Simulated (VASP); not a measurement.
Here is a VASP 6.6.1 calculation.

INCAR

```
SYSTEM = MnS
PREC = Accurate
ENCUT = 520
EDIFF = 1E-6
ISMEAR = 0
SIGMA = 0.1
LREAL = .False.
LASPH = .True.
NELM = 150
ALGO = Normal
ISIF = 2
LWAVE = .False.
LCHARG = .False.
ISPIN = 2
MAGMOM = 4.29 0
LORBIT = 11
LMAXMIX = 4
GGA = PS
NBANDS = 20
```

KPOINTS

```
regular mesh
0
Gamma
  14 14 14
  0 0 0
```

Contents of POSCAR:

```
MnS
1.0
    0.0000000000      2.6761620051      2.6761620051
    2.6761620051      0.0000000000      2.6761620051
    2.6761620051      2.6761620051      0.0000000000
Mn S
1 1
Direct
    0.0000000000      0.0000000000      0.0000000000
    0.2500000000      0.2500000000      0.2500000000
```

Potentials or basis: VASP PAW PBE potentials, release 64 (Mn_pv, S).

The run is started by

```bash
$ cat potpaw_PBE.64/Mn_pv/POTCAR potpaw_PBE.64/S/POTCAR > POTCAR
$ mpirun -np 1 vasp_std > vasp.out
```

Task: Estimate the pressure.

Result: 2.1 GPa.

Task: What does it give for the net moment?

Result: 4.31 μB per cell.

Task: What does it give for the site moments?

Result: Mn +3.88; S +0.03 μB.

Caveat: the PAW data sets were made with another functional, which shifts forces and pressure a little; a cell with one magnetic atom can't hold antiferromagnetic order, which such compounds often take.

Timing: the PBEsol single point behind this (2 atoms in its input) took 2.6 min of wall time on one MPI rank of Intel Xeon Platinum 8259CL (Skylake/Cascade Lake). The host was shared with other jobs.
